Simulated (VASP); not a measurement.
Here is a VASP 6.6.1 calculation.

The input INCAR:

```
PREC = Accurate
ENCUT = 500
EDIFF = 1E-6
ISMEAR = 0
SIGMA = 0.05
LREAL = False
LASPH = True
NELM = 120
ALGO = Normal
ISIF = 2
LWAVE = False
LCHARG = False
GGA = PE
NBANDS = 11
GGA_COMPAT = False
```

File KPOINTS:

```
Automatic mesh
0
Gamma
  6 6 6
```

The input POSCAR:

```
Si
1.0
    0.0000000000      2.7357621195      2.7357621195
    2.7357621195      0.0000000000      2.7357621195
    2.7357621195      2.7357621195      0.0000000000
Si
2
Direct
    0.5000000000      0.5000000000      0.5000000000
    0.7500000000      0.7500000000      0.7500000000
```

Potentials or basis: VASP PAW PBE potentials, release 64 (Si).

Launch:

```bash
$ cat potpaw_PBE.64/Si/POTCAR > POTCAR
$ mpirun -np 1 vasp_std > vasp.out
```

(1) What does it give for the pressure?

(2) What does it give for the band gap on the k mesh?

Results:

(1) -0.1 GPa.

(2) 0.75 eV (least direct gap 2.55 eV).

Time and hardware: the PBE single point behind this (2 atoms in its input) took 5.8 s of wall time on one MPI rank of Intel Xeon 8481C. The host was shared with other jobs.
